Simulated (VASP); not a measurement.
Set up this calculation in VASP 6.6.1, as the native input.

| Item | Value |
| --- | --- |
| Task | single point |
| Functional | r2SCAN |
| Potentials or basis | VASP PAW PBE potentials, release 64 (Si, Ge_d, H) |
| Cutoff | 450 eV |
| k mesh | 6 × 6 × 1 |
| Occupations | fermi-dirac, width 0.5 eV |
| Spin | no spin polarisation |
| Dipole correction | yes |
| Further INCAR settings | ALGO = Normal; EDIFF = 1e-06; NBANDS = 18 |

System: SiGeH2, a slab with vacuum.

```
Si Ge H
1.0
     3.93426    0.00000    0.00000
    -1.96713    3.40716    0.00000
     0.00000    0.00000   31.10520
Si Ge H
1 1 2
Direct
  0.33333 0.66667 0.33265
  0.66667 0.33333 0.30942
  0.33333 0.66667 0.38057
  0.66667 0.33333 0.26011
```

The input as run:

POSCAR

```
SiGeH2
1.0
    3.9342551494      0.0000000000      0.0000000000
   -1.9671275747      3.4071649043      0.0000000000
    0.0000000000      0.0000000000     31.1052000000
Si Ge H
1 1 2
Direct
    0.3333333333      0.6666666667      0.3326469565
    0.6666666667      0.3333333333      0.3094191998
    0.3333333333      0.6666666667      0.3805662280
    0.6666666667      0.3333333333      0.2601145519
```

INCAR.step1

```
SYSTEM = SiGeH2
PREC = Accurate ; ENCUT = 450
ISMEAR = -1 ; SIGMA = 0.5
LREAL = .FALSE. ; LASPH = .TRUE.
NELM = 120 ; LDIPOL = .TRUE.
IDIPOL = 3 ; DIPOL = 0.5 0.5 0.321
NBANDS = 18 ; GGA = PE
ALGO = Normal ; EDIFF = 1E-5
LWAVE = .TRUE. ; LCHARG = .FALSE.
GGA_COMPAT = .FALSE. ; NELMDL = -8
```

INCAR.step2

```
SYSTEM = SiGeH2
PREC = Accurate ; ENCUT = 450
EDIFF = 1E-6 ; ISMEAR = -1
SIGMA = 0.5 ; LREAL = .FALSE.
LASPH = .TRUE. ; NELM = 120
ALGO = Normal ; ISIF = 2
LWAVE = .FALSE. ; LCHARG = .FALSE.
LDIPOL = .TRUE. ; IDIPOL = 3
DIPOL = 0.5 0.5 0.321 ; METAGGA = R2SCAN
LMIXTAU = .TRUE. ; NBANDS = 18
ISTART = 1 ; GGA_COMPAT = .FALSE.
```

KPOINTS

```
Automatic mesh
0
G
  6 6 1
  0 0 0
```

Potentials or basis: VASP PAW PBE potentials, release 64 (Si, Ge_d, H).

Run with:

```console
$ cat potpaw_PBE.64/Si/POTCAR potpaw_PBE.64/Ge_d/POTCAR potpaw_PBE.64/H/POTCAR > POTCAR
$ cp INCAR.step1 INCAR
$ mpirun -np 1 vasp_std > vasp.out
$ cp INCAR.step2 INCAR
$ mpirun -np 1 vasp_std > vasp.out
```

Results of the run:

| Item | Value |
| --- | --- |
| Largest force | 0.052 eV/Å |
| Band gap on the k mesh | 2.25 eV |

Caveat: so wide a smearing shifts energies and pressures; the PAW data sets were made with another functional, which shifts forces and pressure a little.

Run time: 6 min on 1 thread of Intel(R) Xeon(R) Processor (Emerald Rapids), with other jobs on the host, peak memory 0.47 GiB.
